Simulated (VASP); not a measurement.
Input of a VASP 6.6.1 run:

Contents of POSCAR:

```
N
1.0
    4.0840619700      0.0000000000      0.0000000000
    0.0000000000      4.0840619700      0.0000000000
    0.0000000000      0.0000000000      5.3459132500
N
4
Direct
    0.4042752000      0.5957248000      0.5000000000
    0.0957248000      0.0957248000      0.0000000000
    0.5957248000      0.4042752000      0.5000000000
    0.9042752000      0.9042752000      0.0000000000
```

Contents of INCAR.step1:

```
PREC = Accurate
ENCUT = 1000
EDIFF = 1E-5
ISMEAR = -1
SIGMA = 0.05
LREAL = F
LASPH = T
NELM = 120
ALGO = Normal
ISIF = 2
LWAVE = T
LCHARG = F
GGA = PE
NBANDS = 18
GGA_COMPAT = F
```

INCAR.step2

```
PREC = Accurate
ENCUT = 1000
EDIFF = 1E-6
ISMEAR = -1
SIGMA = 0.05
LREAL = F
LASPH = T
NELM = 120
ALGO = Normal
ISIF = 2
LWAVE = F
LCHARG = F
GGA = PE
LHFCALC = T
AEXX = 0.25
HFSCREEN = 0.4
PRECFOCK = Normal
ISTART = 1
NBANDS = 18
GGA_COMPAT = F
```

File KPOINTS:

```
Automatic mesh
0
Gamma
  4 4 3
```

Potentials or basis: VASP PAW PBE potentials, release 64 (N_h).

Launch:

```sh
$ cat potpaw_PBE.64/N_h/POTCAR > POTCAR
$ cp INCAR.step1 INCAR
$ mpirun -np 1 vasp_std > vasp.out
$ cp INCAR.step2 INCAR
$ mpirun -np 1 vasp_std > vasp.out
```

What does it give for the pressure?

-2.7 GPa.

What does it give for the band gap on the k mesh?

8.62 eV (least direct gap 8.82 eV).

Estimate the largest force.

2.370 eV/Å.

Forces in eV/Å, atoms in the order of the input:
```
N    1.676 -1.676  0.000
N   -1.676 -1.676  0.000
N   -1.676  1.676  0.000
N    1.676  1.676  0.000
```

Caveat: this functional lacks dispersion, which holds the molecules together, so the pressure and a relaxed volume are unreliable; the PAW data sets were made with another functional, which shifts forces and pressure a little. A k mesh can miss the band edges.

Run time: the VASP run behind this (4 atoms in its input) took 17 min (wall time) on one MPI rank of Intel Xeon Platinum 8375C (Ice Lake). The host was shared, so the time is rough.
